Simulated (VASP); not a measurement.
Crystal: Al2SiF2.

```
Al Si F
1.0
     3.50000    0.00000    0.00000
    -1.75000    3.03109    0.00000
     0.00000    0.00000    6.60000
Al Si F
2 1 2
Direct
  0.66667 0.33333 0.77500
  0.33333 0.66667 0.22500
  0.00000 0.00000 0.00000
  0.33333 0.66667 0.65500
  0.66667 0.33333 0.34500
```

```yaml
Program: VASP 6.6.1
Task: relaxation of cell and atoms
Functional: PBE
Potentials_or_basis: VASP PAW PBE potentials, release 64 (Al, Si, F)
Cutoff: 600 eV
k_mesh: 4 × 4 × 2
Occupations: gaussian, width 0.15 eV
Spin: no spin polarisation
```

At the start: pressure 4.7 GPa; volume 14.00 Å³/atom.

**Question.** How do energy, volume and symmetry change on relaxing?

**Answer.** Over 15 steps the energy falls by 209.1 meV/atom and the volume is 13.69 Å³/atom (-2.2 %); space group P-3m1 (No. 164, to 0.1 Å) before and after.

Step by step:
```csv
step,energy change (eV),largest force (eV/Å),pressure (GPa),volume (Å³)
1,0.0000,1.0602,4.66,70.02
2,-0.2517,0.3859,-1.44,74.18
3,-0.2911,0.2397,-4.27,76.69
4,-0.5027,0.0934,-3.50,74.41
5,-0.6131,0.1761,-2.50,72.76
6,-0.9165,0.2271,-0.72,69.22
7,-0.3952,0.8582,5.14,61.34
8,-0.9436,0.6975,0.28,66.37
9,-0.9634,0.3538,-0.24,67.56
10,-0.9633,0.4133,-0.15,67.36
11,-0.9939,0.2999,0.27,66.88
12,-1.0070,0.3673,0.83,66.34
13,-1.0296,0.1704,0.32,67.21
14,-1.0334,0.2427,0.05,67.70
15,-1.0455,0.0231,0.23,68.47
```

Final structure:
```xyz
5
Lattice="3.0639 0.0000 0.0000 -1.5320 2.6534 0.0000 0.0000 0.0000 8.4222" Properties=species:S:1:pos:R:3 pbc="T T T"
Al    1.5320    0.8845    6.5196
Al    0.0000    1.7690    1.9026
Si    0.0000    0.0000    0.0000
F     0.0000    1.7690    5.3846
F     1.5320    0.8845    3.0376
```

Caveat: the k points lie up to 0.59 Å⁻¹ apart in the final cell, too coarse for converged energies and pressures of a metal; a cell axis changed by over 15 % at a fixed basis, so the end point is rough.

The PBE cell relaxation behind this (5 atoms in its input) needed 2.3 min of wall time on one MPI rank of Intel Xeon 8481C. Command: `mpirun -np 1 vasp_std > vasp.out`. The host was shared with other jobs.
